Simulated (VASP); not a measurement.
Set up this calculation in VASP 6.6.1, as the native input.

| Property | Result |
| --- | --- |
| Task | single point |
| Functional | LDA |
| Potentials or basis | VASP PAW LDA potentials, release 64 (Rh_pv, C) |
| Cutoff | 520 eV |
| k mesh | 3 × 3 × 2, shifted |
| Occupations | methfessel-paxton, width 0.15 eV |
| Spin | no spin polarisation |
| Dipole correction | no |
| Further INCAR settings | ALGO = Normal; EDIFF = 1e-06; NBANDS = 136 |

The structure of Rh16C (a cell with a defect) lies in POSCAR:

```
Rh16C
1.0
    5.4619577792      0.0000005774      0.0000000000
   -2.7309793896      4.7301939025      0.0000000000
    0.0000000000      0.0000000000      8.8569780000
Rh C
16 1
Direct
    0.3340023290      0.1670011645      0.3774538341
    0.1722060888      0.3444121775      0.1325242609
    0.3444121775      0.1722060888      0.8674757391
    0.1670011645      0.3340023290      0.6225461659
    0.3333333333      0.6666666667      0.3868275471
    0.1722060888      0.8277939112      0.1325242609
    0.3333333333      0.6666666667      0.8692179928
    0.1670011645      0.8329988355      0.6225461659
    0.8329988355      0.1670011645      0.3774538341
    0.6666666667      0.3333333333      0.1307820072
    0.8277939112      0.1722060888      0.8674757391
    0.6666666667      0.3333333333      0.6131724529
    0.8329988355      0.6659976710      0.3774538341
    0.6555878225      0.8277939112      0.1325242609
    0.8277939112      0.6555878225      0.8674757391
    0.6659976710      0.8329988355      0.6225461659
    0.0000000000      0.0000000000      0.0000000000
```

These files were run (other wordings do the same):

INCAR

```
SYSTEM = Rh16C
PREC = Accurate ; ENCUT = 520
EDIFF = 1E-6 ; ISMEAR = 1
SIGMA = 0.15 ; LREAL = .FALSE.
LASPH = .TRUE. ; NELM = 120
ALGO = Normal ; ISIF = 2
LWAVE = .FALSE. ; LCHARG = .FALSE.
GGA = CA ; NBANDS = 136
GGA_COMPAT = .FALSE.
```

KPOINTS

```
Automatic mesh
0
Gamma
  3 3 2
  0 0 0.5
```

Potentials or basis: VASP PAW LDA potentials, release 64 (Rh_pv, C).

Launch:

```sh
$ cat potpaw_LDA.64/Rh_pv/POTCAR potpaw_LDA.64/C/POTCAR > POTCAR
$ mpirun -np 1 vasp_std > vasp.out
```

Results of the run:

* Pressure: -9.7 GPa
* Largest force: 0.035 eV/Å
* Band gap on the k mesh: zero (bands 122 and 123 overlap by 0.68 eV)

Caveat: the k points lie up to 0.44 Å⁻¹ apart, too coarse for converged energies and pressures of a metal.

Wall time 3.3 min on 1 thread of Intel(R) Xeon(R) Platinum 8488C (Sapphire Rapids), with other jobs on the host, peak memory 0.31 GiB.
